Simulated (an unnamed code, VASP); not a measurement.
**One calculation of Pb, two programs**

The input INCAR:

```
SYSTEM = Pb
ALGO = Fast
EDIFF = 1E-7
ENCUT = 520
GGA = CA
ISIF = 2
ISMEAR = 0
LASPH = .TRUE.
LCHARG = .FALSE.
LREAL = .FALSE.
LWAVE = .FALSE.
NBANDS = 13
NELM = 80
PREC = Accurate
SIGMA = 0.15
```

KPOINTS

```
k-points
0
G
  18 18 18
  0 0 0
```

File POSCAR:

```
Pb
1.0
   -1.8806765884      1.8806765884      1.9796595667
    1.8806765884     -1.8806765884      1.9796595667
    1.8806765884      1.8806765884     -1.9796595667
Pb
1
Direct
    0.0000000000      0.0000000000      0.0000000000
```

Input for the unnamed code:

```yaml
crystal:
  lattice:
    - [-1.8806765884, 1.8806765884, 1.9796595667]
    - [1.8806765884, -1.8806765884, 1.9796595667]
    - [1.8806765884, 1.8806765884, -1.9796595667]
  atoms:
    - { symbol: Pb, position: [0.0, 0.0, 0.0] }
basis:
  ecutwfc: 420
kpoints:
  mp_grid: { grid: [18, 18, 18] }
hamiltonian:
  xc: lda
scf:
  occupations: { method: gaussian, width: 0.15 }
output:
  forces: true
  stress: true
  eigenvalues: true
```

Change from the starting cell: strain -0.050 along x and y, +0.000 along z, atoms carried along.

Alike in both runs: task single point; functional LDA; k mesh 18 × 18 × 18; occupations gaussian, width 0.15 eV; no spin polarisation.

|  | VASP | unnamed code |
| --- | --- | --- |
| version | VASP 6.6.1 | unnamed code |
| potentials or method | VASP PAW LDA potentials, release 64 (Pb_d) | scalar-relativistic, plane waves, PAW |
| plane-wave cutoff (eV) | 520 | 420 |
| valence electrons in the cell | 14 | 14 |

The unnamed code gave:

```
gap on the k mesh at the Fermi level (eV)                     : none
pressure (GPa)                                                : 1.8
traceless stress, the component that is largest in VASP (GPa) : 0.50
```

Problem. What did VASP give for the same quantities?

Solution. gap on the k mesh at the Fermi level (eV): none; pressure (GPa): 1.9; traceless stress, the component that is largest in VASP (GPa): 0.48.

LDA's correlation is that of Perdew and Zunger in VASP and of Perdew and Wang (1992) in the unnamed code. A gap of «none» marks a metal or a gap that the smearing closes.

Neither program's run includes spin-orbit coupling.
